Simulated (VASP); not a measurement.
# O (Fmmm) in VASP: a series of runs

The runs below take O through single point, with PBEsol.

All numbers are computed with VASP 6.6.1; they aren't measurements. Logs are shortened: lines on timing, memory, paths and dates and some standing lists are left out, and cuts for length are marked.

### 1 The cell of the first run

The structure is orthorhombic, space group Fmmm (No. 69). The conventional cell has a = 3.340 Å, b = 3.351 Å, c = 10.163 Å, α = 90.00°, β = 90.00°, γ = 90.00°. Within 1.8 Å of O (site symmetry mm2) lie 1 O at 1.37 Å.

### 2 Single point, PBEsol (14.22 Å³/atom)

Input file INCAR:

```
  PREC = Accurate
  ENCUT = 600
  EDIFF = 1E-6
  ISMEAR = 0
  SIGMA = 0.15
  LREAL = F
  LASPH = T
  NELM = 120
  ALGO = Normal
  ISIF = 2
  LWAVE = F
  LCHARG = F
  GGA = PS
  NBANDS = 13
  GGA_COMPAT = F
```

Input file KPOINTS:

```
Automatic mesh
0
Gamma
  22 22 22
```

Input file POSCAR:

```
O
1.0
    0.0000000000      1.6697512001      5.0814476580
    1.6754759338      0.0000000000      5.0814476580
    1.6754759338      1.6697512001      0.0000000000
O
2
Direct
    0.0675080576      0.0675080576      0.9324919424
    0.9324919424      0.9324919424      0.0675080576
```

Potentials or basis: VASP PAW PBE potentials, release 64 (O).

Launch:

```bash
$ cat potpaw_PBE.64/O/POTCAR > POTCAR
$ mpirun -np 1 vasp_std > vasp.out
```

OUTCAR:

```text
PREC = Accurate
   ENCUT = 600
   EDIFF = 1E-6
   ISMEAR = 0
   LREAL = F
   LASPH = T
   NELM = 120
   ISIF = 2
   GGA = PS

 ion  position               nearest neighbor table
   1  0.068  0.068  0.932-   2 1.37
   2  0.932  0.932  0.068-   1 1.37

  LATTYP: Found a face centered orthorhombic cell.
 ALAT       =     3.3395024002
 B/A-ratio  =     1.0034284950
 C/A-ratio  =     3.0432364161

  Lattice vectors:

 A1 = (   1.6754759338,   0.0000000000,  -5.0814476580)
 A2 = (   0.0000000000,   1.6697512001,  -5.0814476580)
 A3 = (   1.6754759338,   1.6697512001,   0.0000000000)

Analysis of symmetry for initial positions (statically):
=====================================================================
 Subroutine PRICEL returns:
 Original cell was already a primitive cell.

 Routine SETGRP: Setting up the symmetry group for a
 face centered orthorhombic supercell.

 Subroutine GETGRP returns: Found  8 space group operations
 (whereof  8 operations were pure point group operations)
 out of a pool of  8 trial point group operations.

The static configuration has the point symmetry D_2h.

Analysis of symmetry for dynamics (positions and initial velocities):
=====================================================================
 Subroutine PRICEL returns:
 Original cell was already a primitive cell.

 Routine SETGRP: Setting up the symmetry group for a
 face centered orthorhombic supercell.

 Subroutine GETGRP returns: Found  8 space group operations
 (whereof  8 operations were pure point group operations)
 out of a pool of  8 trial point group operations.

The dynamic configuration has the point symmetry D_2h.

 Subroutine INISYM returns: Found  8 space group operations
 (whereof  8 operations are pure point group operations),
 and found     1 'primitive' translations

----------------------------------------------------------------------------------------

                                     Primitive cell

  volume of cell :      28.4320

  direct lattice vectors                    reciprocal lattice vectors
     0.000000000  1.669751200  5.081447658    -0.298422669  0.299445810  0.098397156
     1.675475934  0.000000000  5.081447658     0.298422669 -0.299445810  0.098397156
     1.675475934  1.669751200  0.000000000     0.298422669  0.299445810 -0.098397156

  length of vectors
     5.348754937  5.350544823  2.365436255     0.434057465  0.434057465  0.434057465

  position of ions in fractional coordinates (direct lattice)
     0.067508058  0.067508058  0.932491942
     0.932491942  0.932491942  0.067508058

  ion indices of the primitive-cell ions
   primitive index   ion index
                 1           1
                 2           2

----------------------------------------------------------------------------------------

 KPOINTS: Automatic mesh

Automatic generation of k-mesh.
 Grid dimensions read from file:
 generate k-points for:   22   22   22

 Generating k-lattice:

  Cartesian coordinates                     Fractional coordinates (reciprocal lattice)
    -0.013564667  0.013611173  0.004472598     0.045454545  0.000000000  0.000000000
     0.013564667 -0.013611173  0.004472598     0.000000000  0.045454545  0.000000000
     0.013564667  0.013611173 -0.004472598     0.000000000  0.000000000  0.045454545

  Length of vectors
     0.019729885  0.019729885  0.019729885

  Shift w.r.t. Gamma in fractional coordinates (k-lattice)
     0.000000000  0.000000000  0.000000000

 Subroutine IBZKPT returns following result:
 ===========================================

 Found   1530 irreducible k-points:

 Following reciprocal coordinates:
            Coordinates               Weight
  0.000000  0.000000  0.000000      1.000000
  0.045455  0.000000  0.000000      8.000000
  0.090909  0.000000  0.000000      8.000000
  0.136364 -0.000000  0.000000      8.000000
  0.181818 -0.000000  0.000000      8.000000
  0.227273 -0.000000  0.000000      8.000000
[... 16 lines left out ...]
  0.500000  0.045455 -0.000000      8.000000
 -0.454545  0.045455  0.000000      8.000000
 [... further k-points ...]
   k-points           NKPTS =   1530   k-points in BZ     NKDIM =   1530   number of bands    NBANDS=     13
   number of dos      NEDOS =    301   number of ions     NIONS =      2
   total plane-waves  NPLWV =  46080
   dimension x,y,z NGX =    48 NGY =   48 NGZ =   20
   dimension x,y,z NGXF=    96 NGYF=   96 NGZF=   40
   ions per type =               2
   NGX,Y,Z   is equivalent  to a cutoff of  14.92, 14.91, 14.06 a.u.
   NGXF,Y,Z  is equivalent  to a cutoff of  29.84, 29.83, 28.11 a.u.
 SYSTEM =  unknown system
   PREC   = accura    normal or accurate (medium, high low for compatibility)
   ISTART =      0    job   : 0-new  1-cont  2-samecut
   ICHARG =      2    charge: 1-file 2-atom 10-const
   ISPIN  =      1    spin polarized calculation?
   LNONCOLLINEAR =      F non collinear calculations
   LSORBIT =      F    spin-orbit coupling
   LASPH  =      T    aspherical Exc in radial PAW
   ENCUT  =  600.0 eV  44.10 Ry    6.64 a.u.  10.68 10.69  4.72*2*pi/ulx,y,z
   NELM   =    120;   NELMIN=  2; NELMDL= -5     # of ELM steps
   EDIFF  = 0.1E-05   stopping-criterion for ELM
   LREAL  =      F    real-space projection
   EDIFFG = 0.1E-04   stopping-criterion for IOM
   NSW    =      0    number of steps for IOM
   IBRION =     -1    ionic relax: 0-MD 1-quasi-New 2-CG
   NFREE  =      0    steps in history (QN), initial steepest desc. (CG)
   ISIF   =      2    stress and relaxation
   ISYM   =      2    0-nonsym 1-usesym 2-fastsym
   POTIM  = 0.5000    time-step for ionic-motion
   TEBEG  =    0.0;   TEEND  =   0.0 temperature during run
   PSTRESS=    0.0 pullay stress
   NELECT =      12.0000    total number of electrons
   NUPDOWN=      -1.0000    fix difference up-down
   EMIN   =  10.00;   EMAX   =-10.00  energy-range for DOS
   EFERMI =   0.00;   METHOD = LEGACY
   ISMEAR =     0;   SIGMA  =   0.15  broadening in eV -4-tet -1-fermi 0-gaus
   EFERMI_NEDOS =   21; number of points for ismear=-14 and -15
   IALGO  =     38    algorithm
   IMIX   =      4    mixing-type and parameters
     AMIX     =   0.40;   BMIX     =  1.00
     AMIX_MAG =   1.60;   BMIX_MAG =  1.00
  volume/ion in A,a.u.               =      14.22        95.93
  Fermi-wavevector in a.u.,A,eV,Ry     =   1.228003  2.320589 20.517470  1.507991
  Thomas-Fermi vector in A             =   2.362945
   LORBIT       =      0    0 simple, 1 ext, 2 COOP (PROOUT), +10 PAW based schemes
   GGA     = PS    functional components
   LHFCALC =     F    Hartree Fock is set to
   AEXX    =    0.0000 exact exchange contribution
   IVDW    =     0    specifies the selected vdW correction
   LEPSILON=     F    determine dielectric tensor
   LRPA    =     F    only Hartree local field effects (RPA)
 non-spin polarized calculation
 Gauss-broadening in eV      SIGMA  =   0.15
  energy-cutoff  :      600.00
  volume of cell :       28.43
 maximum number of plane-waves:       977
 NGX is ok and might be reduce to    48

 number of electron      12.0000000 magnetization

 Free energy of the ion-electron system (eV)
  ---------------------------------------------------
  ext. energy  EPLUGINS =         0.00000000
  ---------------------------------------------------
  free energy    TOTEN  =        -9.70537403 eV

  energy without entropy =       -9.69386991  energy(sigma->0) =       -9.69962197

 E-fermi :  -1.7945     XC(G=0):  -8.2481

 val. band max:       -1.7964465353   @ k =  -0.4545   0.3182   0.1364
 cond. band min:      -1.7944515837   @ k =   0.4545  -0.3182   0.1364
 fundamental gap:      0.0019949517
 Fermi energy:        -1.7944542472

 k-point     1 :       0.0000    0.0000    0.0000
  band No.  band energies     occupation
      1     -25.5241      2.00000
      2     -16.9151      2.00000
      3      -8.6245      2.00000
      4      -4.4471      2.00000
      5      -4.4374      2.00000
      6      -0.2977      0.00000
      7      -0.2903      0.00000
      8       4.0603      0.00000
      9       6.3665      0.00000
     10      10.4476      0.00000
     11      13.8688      0.00000
     12      19.3832      0.00000
     13      24.7739      0.00000

 k-point     2 :       0.0455    0.0000    0.0000
  band No.  band energies     occupation
      1     -25.5058      2.00000
      2     -16.8951      2.00000
      3      -8.6106      2.00000
      4      -4.5503      2.00000
      5      -4.4329      2.00000
      6      -0.3724      0.00000
      7      -0.2871      0.00000
      8       4.0596      0.00000
      9       6.4262      0.00000
     10      10.5452      0.00000
     11      13.9190      0.00000
     12      19.4452      0.00000
     13      24.6901      0.00000

 k-point     3 :       0.0909    0.0000    0.0000
  band No.  band energies     occupation
      1     -25.4520      2.00000
      2     -16.8362      2.00000
      3      -8.5701      2.00000
      4      -4.8571      2.00000
      5      -4.4064      2.00000
      6      -0.5984      0.00000
      7      -0.2676      0.00000
      8       4.0608      0.00000
      9       6.5992      0.00000
     10      10.8246      0.00000
     11      14.0647      0.00000
     12      19.6152      0.00000
     13      24.1452      0.00000
[... 305 lines left out ...]
 k-point    23 :       0.5000    0.0455   -0.0000
  band No.  band energies     occupation
      1     -24.5300      2.00000
      2     -15.7912      2.00000
      3      -8.9869      2.00000
      4      -7.6220      2.00000
      5      -3.9852      2.00000
      6      -3.7900      2.00000
      7       0.0398      0.00000
      8       4.4564      0.00000
      9      10.9743      0.00000
     10      12.5092      0.00000
     11      15.9899      0.00000
     12      17.8571      0.00000
     13      18.7650      0.00000

 k-point    24 :      -0.4545    0.0455    0.0000
  band No.  band energies     occupation
      1     -24.5067      2.00000
      2     -15.7623      2.00000
      3      -9.0548      2.00000
      4      -7.6187      2.00000
      5      -3.9753      2.00000
      6      -3.8591      2.00000
      7       0.0468      0.00000
      8       4.4987      0.00000
      9      11.5192      0.00000
     10      11.9005      0.00000
     11      16.3932      0.00000
     12      17.5501      0.00000
     13      18.8494      0.00000

 [... further k-points ...]

------------------------ aborting loop because EDIFF is reached ----------------------------------------

  FORCE on cell =-STRESS in cart. coord.  units (eV):
  Direction    XX          YY          ZZ          XY          YZ          ZX
  --------------------------------------------------------------------------------------
  -------------------------------------------------------------------------------------
  Total       -0.0910244     -0.0860280     -9.2053729      0.0000000      0.0000000      0.0000000
  in kB       -5.1293347     -4.8477790   -518.7338146      0.0000000      0.0000000      0.0000000
  external PRESSURE =    -176.2369761 kB  Pullay stress =       0.0000000 kB

 VOLUME and BASIS-vectors are now :
 -----------------------------------------------------------------------------
  energy-cutoff  :      600.00
  volume of cell :       28.43
      direct lattice vectors                 reciprocal lattice vectors
     0.000000000  1.669751200  5.081447658    -0.298422669  0.299445810  0.098397156
     1.675475934  0.000000000  5.081447658     0.298422669 -0.299445810  0.098397156
     1.675475934  1.669751200  0.000000000     0.298422669  0.299445810 -0.098397156

 POSITION                                       TOTAL-FORCE (eV/Angst)
 -----------------------------------------------------------------------------------
      1.67548      1.66975      0.68608         0.000000      0.000000     -6.642462
      1.67548      1.66975      9.47682         0.000000      0.000000      6.642462
 -----------------------------------------------------------------------------------
    total drift:                                0.000000      0.000000      0.000000

  FREE ENERGIE OF THE ION-ELECTRON SYSTEM (eV)
  ---------------------------------------------------
  free  energy   TOTEN  =        -9.7053740349 eV

  energy  without entropy=       -9.6938699127  energy(sigma->0) =       -9.69962197
```

Wall time 16 min (1 thread of Oxide Virtual Turin-like, shared host); peak memory 0.58 GiB.

What came out:

* Free energy: -9.7054 eV
* Pressure: -17.6 GPa
* Largest force: 6.642 eV/Å
* Band gap on the k mesh: zero (bands 6 and 7 overlap by 2.64 eV)

Forces on the atoms (eV/Å):
```
O    0.000  0.000 -6.642
O    0.000  0.000  6.642
```

Stress tensor (GPa, compression positive):
```
 -0.51   0.00   0.00
  0.00  -0.48   0.00
  0.00   0.00 -51.87
```

Caveat: the stress differs along the axes, from -52 to -0 GPa; this functional lacks dispersion, which holds the molecules together, so the pressure and a relaxed volume are unreliable; the PAW data sets were made with another functional, which shifts forces and pressure a little.

### 3 Single point, PBEsol (14.22 Å³/atom)

Input file INCAR:

```
SYSTEM = O
PREC = Accurate
ENCUT = 600
EDIFF = 1E-6
ISMEAR = 0
SIGMA = 0.15
LREAL = .False.
LASPH = .True.
NELM = 120
ALGO = Normal
ISIF = 2
LWAVE = .False.
LCHARG = .True.
GGA = PS
LELF = .True.
LVHAR = .True.
NBANDS = 13
GGA_COMPAT = .False.
```

Input file KPOINTS:

```
Automatic mesh
0
Gamma
  22 22 22
  0 0 0
```

Input file POSCAR:

```
O
1.0
    0.0000000000      1.7382562359      4.6888181862
    1.7442158388      0.0000000000      4.6888181862
    1.7442158388      1.7382562359      0.0000000000
O
2
Direct
    0.0675080576      0.0675080576      0.9324919424
    0.9324919424      0.9324919424      0.0675080576
```

Potentials or basis: VASP PAW PBE potentials, release 64 (O).

Launch:

```bash
$ cat potpaw_PBE.64/O/POTCAR > POTCAR
$ mpirun -np 1 vasp_std > vasp.out
```

Run time: 13 min. Hardware: 1 thread of Oxide Virtual Turin-like, shared host; peak memory 0.55 GiB.

It converged, with:

| Property | Result |
| --- | --- |
| Free energy | -10.1960 eV |
| Pressure | -9.8 GPa |
| Largest force | 2.702 eV/Å |
| Band gap on the k mesh | zero (bands 6 and 7 overlap by 2.17 eV) |

Forces in eV/Å, atoms in the order of the input:
```
O    0.000  0.000 -2.702
O    0.000  0.000  2.702
```

Stress tensor (GPa, compression positive):
```
 -4.75   0.00   0.00
  0.00  -4.71   0.00
  0.00   0.00 -19.83
```

Levels at points of the mesh, in eV from the Fermi level:
```tsv
k point	band 4	band 5	band 6	band 7	band 8	band 9
(0.00, 0.00, 0.00)	-4.47	-4.46	1.23	1.23	8.14	8.41
(0.50, 0.00, 0.00)	-6.67	-4.10	-1.69	1.51	8.31	13.00
(0.50, 0.50, 0.00)	-4.47	-4.47	1.24	1.25	5.43	10.19
(0.50, 0.00, 0.50)	-7.25	-6.07	-0.97	-0.89	9.08	11.30
(0.00, 0.50, 0.50)	-7.23	-6.07	-0.96	-0.90	9.09	11.29
```

Caveat: spin is off for a triplet molecule; the stress differs along the axes, from -20 to -5 GPa; this functional lacks dispersion, which holds the molecules together, so the pressure and a relaxed volume are unreliable; the PAW data sets were made with another functional, which shifts forces and pressure a little.

### 4 Single point, PBEsol (12.26 Å³/atom)

This run uses another cell than the first one, of 12.26 Å³/atom.

Input file INCAR:

```
SYSTEM = O
  PREC = Accurate
  ENCUT = 600
  EDIFF = 1E-6
  ISMEAR = 0
  SIGMA = 0.15
  LREAL = .False.
  LASPH = .True.
  NELM = 120
  ALGO = Normal
  ISIF = 2
  LWAVE = .False.
  LCHARG = .False.
  GGA = PS
  NBANDS = 13
  GGA_COMPAT = .False.
```

KPOINTS is that of step 3.

Input file POSCAR:

```
O
1.0
    0.0000000000      1.5891607199      4.8361917740
    1.5946091496      0.0000000000      4.8361917740
    1.5946091496      1.5891607199      0.0000000000
O
2
Direct
    0.0675080576      0.0675080576      0.9324919424
    0.9324919424      0.9324919424      0.0675080576
```

Launch:

```bash
$ cat potpaw_PBE.64/O/POTCAR > POTCAR
$ mpirun -np 1 vasp_std > vasp.out
```

It took 13 min on 1 thread of Oxide Virtual Turin-like, shared host; peak memory 0.51 GiB.

The run converged. Its results:

```
Free energy            : -10.0336 eV
Pressure               : -8.6 GPa
Largest force          : 4.724 eV/Å
Band gap on the k mesh : zero (bands 6 and 7 overlap by 3.28 eV)
```

Forces in eV/Å, atoms in the order of the input:
```
O    0.000  0.000 -4.724
O    0.000  0.000  4.724
```

Stress tensor (GPa, compression positive):
```
  7.62   0.00   0.00
  0.00   7.61   0.00
  0.00   0.00 -40.95
```

Levels at points of the mesh, in eV from the Fermi level:
```tsv
k point	band 4	band 5	band 6	band 7	band 8	band 9
(0.00, 0.00, 0.00)	-3.08	-3.07	1.85	1.86	7.01	8.34
(0.50, 0.00, 0.00)	-6.37	-2.62	-2.49	2.29	7.52	13.77
(0.50, 0.50, 0.00)	-3.09	-3.07	1.86	1.87	4.61	11.21
(0.50, 0.00, 0.50)	-7.24	-5.43	-1.46	-1.39	8.39	11.90
(0.00, 0.50, 0.50)	-7.22	-5.44	-1.44	-1.42	8.39	11.90
```

Caveat: spin is off for a triplet molecule; the stress differs along the axes, from -41 to 8 GPa; this functional lacks dispersion, which holds the molecules together, so the pressure and a relaxed volume are unreliable; the PAW data sets were made with another functional, which shifts forces and pressure a little.

### 5 Single point, PBEsol (12.26 Å³/atom)

This run uses another cell than the first one, of 12.26 Å³/atom.

Input file INCAR:

```
PREC = Accurate
ENCUT = 600
EDIFF = 1E-6
ISMEAR = 0
SIGMA = 0.15
LREAL = F
LASPH = T
NELM = 120
ALGO = Normal
ISIF = 2
LWAVE = F
LCHARG = F
GGA = PS
NBANDS = 13
GGA_COMPAT = F
```

Input file KPOINTS:

```
Automatic mesh
0
Gamma
  22 22 22
```

Input file POSCAR:

```
O
1.0
    0.0000000000      1.7222119744      4.1178066314
    1.7281165696      0.0000000000      4.1178066314
    1.7281165696      1.7222119744      0.0000000000
O
2
Direct
    0.0675080576      0.0675080576      0.9324919424
    0.9324919424      0.9324919424      0.0675080576
```

Launch:

```bash
$ cat potpaw_PBE.64/O/POTCAR > POTCAR
$ mpirun -np 1 vasp_std > vasp.out
```

It took 14 min on 1 thread of Oxide Virtual Turin-like, shared host; peak memory 0.49 GiB.

It converged, with:

| Quantity | Value |
| --- | --- |
| Free energy | -9.6366 eV |
| Pressure | 27.7 GPa |
| Largest force | 12.995 eV/Å |
| Band gap on the k mesh | zero (bands 6 and 7 overlap by 2.31 eV) |

Forces on the atoms (eV/Å):
```
O     0.000   0.000  12.995
O     0.000   0.000 -12.995
```

Stress tensor (GPa, compression positive):
```
-5.54  0.00  0.00
 0.00 -5.48  0.00
 0.00  0.00 94.01
```

Levels at points of the mesh, in eV from the Fermi level:
```csv
k point,band 4,band 5,band 6,band 7,band 8,band 9
"(0.00, 0.00, 0.00)",-7.46,-7.45,1.29,1.29,8.10,10.11
"(0.50, 0.00, 0.00)",-8.27,-7.11,-1.81,1.60,10.54,13.18
"(0.50, 0.50, 0.00)",-7.47,-7.46,1.34,1.35,6.51,9.03
"(0.50, 0.00, 0.50)",-10.13,-7.51,-1.09,-0.86,9.86,13.35
"(0.00, 0.50, 0.50)",-10.12,-7.51,-1.07,-0.88,9.86,13.37
```

Caveat: the standard files for N, O and F lose accuracy on very short bonds; spin is off for a triplet molecule; the stress differs along the axes, from -6 to 94 GPa; this functional lacks dispersion, which holds the molecules together, so the pressure and a relaxed volume are unreliable; the PAW data sets were made with another functional, which shifts forces and pressure a little.

(Part 1 of 2 ends here.)
